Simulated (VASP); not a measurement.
# BN (Cm) in VASP: single point with r2SCAN

Aim: the single point of BN with r2SCAN.

All numbers are computed with VASP 6.6.1; they aren't measurements. Logs are shortened: lines on timing, memory, paths and dates and some standing lists are left out, and cuts for length are marked.

### 1 The cell of the first run

Symmetry: Cm, No. 8, monoclinic system. The conventional cell has a = 4.441 Å, b = 2.564 Å, c = 2.564 Å, α = 90.00°, β = 125.26°, γ = 90.00°. Within 2.0 Å of B (site symmetry m) lie 4 N at 1.52 to 1.62 Å. N (site symmetry m) has 4 B at 1.52 to 1.62 Å within 2.0 Å.

### 2 Single point, r2SCAN (all B atoms moved +0.062 Å, as atom 1 along Cartesian [1 -1 0])

POSCAR reads:

```
BN
1.0
    0.0000000000      1.8130010000      1.8130010000
    1.8130010000      0.0000000000      1.8130010000
    1.8130010000      1.8130010000      0.0000000000
B N
1 1
Direct
   -0.0243762545      0.0243762545      0.0000000000
    0.7500000000      0.7500000000      0.7500000000
```

INCAR.step1 reads:

```
SYSTEM = BN
PREC = Accurate
ENCUT = 1460
ISMEAR = 0
SIGMA = 0.05
LREAL = .False.
LASPH = .True.
NELM = 120
NBANDS = 11
GGA = PE
ALGO = Normal
EDIFF = 1E-5
LWAVE = .True.
LCHARG = .False.
GGA_COMPAT = .False.
```

INCAR.step2 reads:

```
SYSTEM = BN
PREC = Accurate
ENCUT = 1460
EDIFF = 1E-6
ISMEAR = 0
SIGMA = 0.05
LREAL = .False.
LASPH = .True.
NELM = 120
ALGO = Normal
ISIF = 2
LWAVE = .False.
LCHARG = .True.
METAGGA = R2SCAN
LMIXTAU = .True.
LELF = .True.
LVHAR = .True.
NBANDS = 11
ISTART = 1
GGA_COMPAT = .False.
```

KPOINTS reads:

```
Automatic mesh
0
Gamma
  12 12 12
  0 0 0
```

Potentials or basis: VASP PAW PBE potentials, release 64 (B_h, N_h).

Started as:

```sh
> cat potpaw_PBE.64/B_h/POTCAR potpaw_PBE.64/N_h/POTCAR > POTCAR
> cp INCAR.step1 INCAR
> mpirun -np 1 vasp_std > vasp.out
> cp INCAR.step2 INCAR
> mpirun -np 1 vasp_std > vasp.out
```

OUTCAR:

```text
SYSTEM = BN
   PREC = Accurate
   ENCUT = 1460
   EDIFF = 1E-6
   ISMEAR = 0
   LREAL = .False.
   LASPH = .True.
   NELM = 120
   ISIF = 2
   METAGGA = R2SCAN
   ISTART = 1

 ion  position               nearest neighbor table
   1  0.976  0.024  0.000-
   2  0.750  0.750  0.750-

  LATTYP: Found a face centered cubic cell.
 ALAT       =     3.6260020000

  Lattice vectors:

 A1 = (   0.0000000000,   1.8130010000,   1.8130010000)
 A2 = (   1.8130010000,   0.0000000000,   1.8130010000)
 A3 = (   1.8130010000,   1.8130010000,   0.0000000000)

Analysis of symmetry for initial positions (statically):
=====================================================================
 Subroutine PRICEL returns:
 Original cell was already a primitive cell.

 Routine SETGRP: Setting up the symmetry group for a
 face centered cubic supercell.

 Subroutine GETGRP returns: Found  2 space group operations
 (whereof  2 operations were pure point group operations)
 out of a pool of 48 trial point group operations.

The static configuration has the point symmetry C_1h.

Analysis of symmetry for dynamics (positions and initial velocities):
=====================================================================
 Subroutine PRICEL returns:
 Original cell was already a primitive cell.

 Routine SETGRP: Setting up the symmetry group for a
 face centered cubic supercell.

 Subroutine GETGRP returns: Found  2 space group operations
 (whereof  2 operations were pure point group operations)
 out of a pool of 48 trial point group operations.

The dynamic configuration has the point symmetry C_1h.

 Subroutine INISYM returns: Found  2 space group operations
 (whereof  2 operations are pure point group operations),
 and found     1 'primitive' translations

----------------------------------------------------------------------------------------

                                     Primitive cell

  volume of cell :      11.9186

  direct lattice vectors                    reciprocal lattice vectors
     0.000000000  1.813001000  1.813001000    -0.275785838  0.275785838  0.275785838
     1.813001000  0.000000000  1.813001000     0.275785838 -0.275785838  0.275785838
     1.813001000  1.813001000  0.000000000     0.275785838  0.275785838 -0.275785838

  length of vectors
     2.563970603  2.563970603  2.563970603     0.477675083  0.477675083  0.477675083

  position of ions in fractional coordinates (direct lattice)
[... 85 lines left out ...]
   ISIF   =      2    stress and relaxation
   ISYM   =      2    0-nonsym 1-usesym 2-fastsym
   POTIM  = 0.5000    time-step for ionic-motion
   TEBEG  =    0.0;   TEEND  =   0.0 temperature during run
   PSTRESS=    0.0 pullay stress
   NELECT =       8.0000    total number of electrons
   NUPDOWN=      -1.0000    fix difference up-down
   EMIN   =  10.00;   EMAX   =-10.00  energy-range for DOS
   EFERMI =   0.00;   METHOD = LEGACY
   ISMEAR =     0;   SIGMA  =   0.05  broadening in eV -4-tet -1-fermi 0-gaus
   EFERMI_NEDOS =   21; number of points for ismear=-14 and -15
   IALGO  =     38    algorithm
   IMIX   =      4    mixing-type and parameters
     AMIX     =   0.40;   BMIX     =  1.00
     AMIX_MAG =   1.60;   BMIX_MAG =  1.00
  volume/ion in A,a.u.               =       5.96        40.22
  Fermi-wavevector in a.u.,A,eV,Ry     =   1.433387  2.708709 27.954506  2.054598
  Thomas-Fermi vector in A             =   2.552911
   LORBIT       =      0    0 simple, 1 ext, 2 COOP (PROOUT), +10 PAW based schemes
   METAGGA = R2SCAN    functional components
   LHFCALC =     F    Hartree Fock is set to
   AEXX    =    0.0000 exact exchange contribution
   IVDW    =     0    specifies the selected vdW correction
   LEPSILON=     F    determine dielectric tensor
   LRPA    =     F    only Hartree local field effects (RPA)
 non-spin polarized calculation
 Gauss-broadening in eV      SIGMA  =   0.05
  energy-cutoff  :     1460.00
  volume of cell :       11.92
 maximum number of plane-waves:      1540
   NGX = 15   NGY = 15   NGZ = 15

 number of electron       8.0000000 magnetization

 Free energy of the ion-electron system (eV)
  ---------------------------------------------------
  ext. energy  EPLUGINS =         0.00000000
  ---------------------------------------------------
  free energy    TOTEN  =       -19.15494977 eV

  energy without entropy =      -19.15494977  energy(sigma->0) =      -19.15494977

 E-fermi :   9.6342     XC(G=0): -13.7069

 val. band max:        9.3303191157   @ k =   0.0000   0.0000   0.0000
 cond. band min:      13.7259593161   @ k =   0.5000   0.5000   0.0000
 fundamental gap:      4.3956402004
 Fermi energy:         9.6341670831

 k-point     1 :       0.0000    0.0000    0.0000
  band No.  band energies     occupation
      1     -12.3848      2.00000
      2       8.1887      2.00000
      3       8.8151      2.00000
      4       9.3303      2.00000
      5      17.9146      0.00000
      6      18.2623      0.00000
      7      18.7834      0.00000
      8      19.7341      0.00000
      9      34.7177      0.00000
     10      37.3837      0.00000
     11      37.3933      0.00000
[... 309 lines left out ...]
 k-point    24 :       0.0833    0.0000    0.1667
  band No.  band energies     occupation
      1     -11.7545      2.00000
      2       6.2770      2.00000
      3       7.3203      2.00000
      4       8.5919      2.00000
      5      17.8888      0.00000
      6      19.2691      0.00000
      7      20.2794      0.00000
      8      21.5141      0.00000
      9      30.9159      0.00000
     10      35.5311      0.00000
     11      36.2487      0.00000

 [... further k-points ...]

------------------------ aborting loop because EDIFF is reached ----------------------------------------

  FORCE on cell =-STRESS in cart. coord.  units (eV):
  Direction    XX          YY          ZZ          XY          YZ          ZX
  --------------------------------------------------------------------------------------
  -------------------------------------------------------------------------------------
  Total       -0.3372590     -0.3372590     -0.3217294     -0.0913856     -0.0095250      0.0095254
  in kB      -45.3367073    -45.3367073    -43.2491137    -12.2846939     -1.2804146      1.2804667
  external PRESSURE =     -44.6408428 kB  Pullay stress =       0.0000000 kB

 VOLUME and BASIS-vectors are now :
 -----------------------------------------------------------------------------
  energy-cutoff  :     1460.00
  volume of cell :       11.92
      direct lattice vectors                 reciprocal lattice vectors
     0.000000000  1.813001000  1.813001000    -0.275785838  0.275785838  0.275785838
     1.813001000  0.000000000  1.813001000     0.275785838 -0.275785838  0.275785838
     1.813001000  1.813001000  0.000000000     0.275785838  0.275785838 -0.275785838

 POSITION                                       TOTAL-FORCE (eV/Angst)
 -----------------------------------------------------------------------------------
      0.04419      1.76881      1.81300        -1.046300      1.046300     -0.184525
      2.71950      2.71950      2.71950         1.046300     -1.046300      0.184525
 -----------------------------------------------------------------------------------
    total drift:                               -0.000737      0.000737     -0.001850

  FREE ENERGIE OF THE ION-ELECTRON SYSTEM (eV)
  ---------------------------------------------------
  free  energy   TOTEN  =       -19.1549497677 eV

  energy  without entropy=      -19.1549497677  energy(sigma->0) =      -19.15494977
```

Wall time 6.3 min (1 thread of Intel Xeon Platinum 8488C (Sapphire Rapids), shared host); peak memory 0.39 GiB.

Results:

```
Free energy            : -19.1549 eV
Pressure               : -4.5 GPa
Largest force          : 1.491 eV/Å
Band gap on the k mesh : 4.40 eV (least direct gap 8.58 eV)
```

Forces in eV/Å, atoms in the order of the input:
```
B   -1.046  1.046 -0.185
N    1.046 -1.046  0.185
```

Stress tensor (GPa, compression positive):
```
-4.53 -1.23  0.13
-1.23 -4.53 -0.13
 0.13 -0.13 -4.32
```

Caveat: the cell differs from its parent crystal (all B atoms moved +0.062 Å, as atom 1 along Cartesian [1 -1 0]); the cell stands under tension; the PAW data sets were made with another functional, which shifts forces and pressure a little.
